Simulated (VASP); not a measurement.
Sc, 2 atoms in the cell. Symmetry: P6_3/mmc, No. 194, hexagonal system. The conventional cell has a = 3.319 Å, b = 3.319 Å, c = 5.162 Å, α = 90.00°, β = 90.00°, γ = 120.00°. Within 4.2 Å of Sc (site symmetry -6m2) lie 12 Sc at 3.21 to 3.32 Å. 

* Program: VASP 6.6.1
* Task: single point
* Functional: PBE
* Potentials or basis: VASP PAW PBE potentials, release 64 (Sc_sv)
* Cutoff: 520 eV
* k mesh: 21 × 21 × 12
* Occupations: gaussian, width 0.1 eV
* Spin: no spin polarisation
* Dipole correction: no
* Further INCAR settings: ALGO = Fast; EDIFF = 1e-06; NBANDS = 18

Potentials or basis: VASP PAW PBE potentials, release 64 (Sc_sv).

The run is started by

```sh
$ cat potpaw_PBE.64/Sc_sv/POTCAR > POTCAR
$ mpirun -np 1 vasp_std > vasp.out
```

Hardware: 1 thread of AMD EPYC 7R13 Processor (Zen 3), on a shared host.

**Question.** Estimate the wall time of this run.

**Answer.** Wall time 5.2 min on 1 thread of AMD EPYC 7R13 Processor (Zen 3), on a shared host, peak memory 0.33 GiB. Counts: scf iterations 16, k points 336.
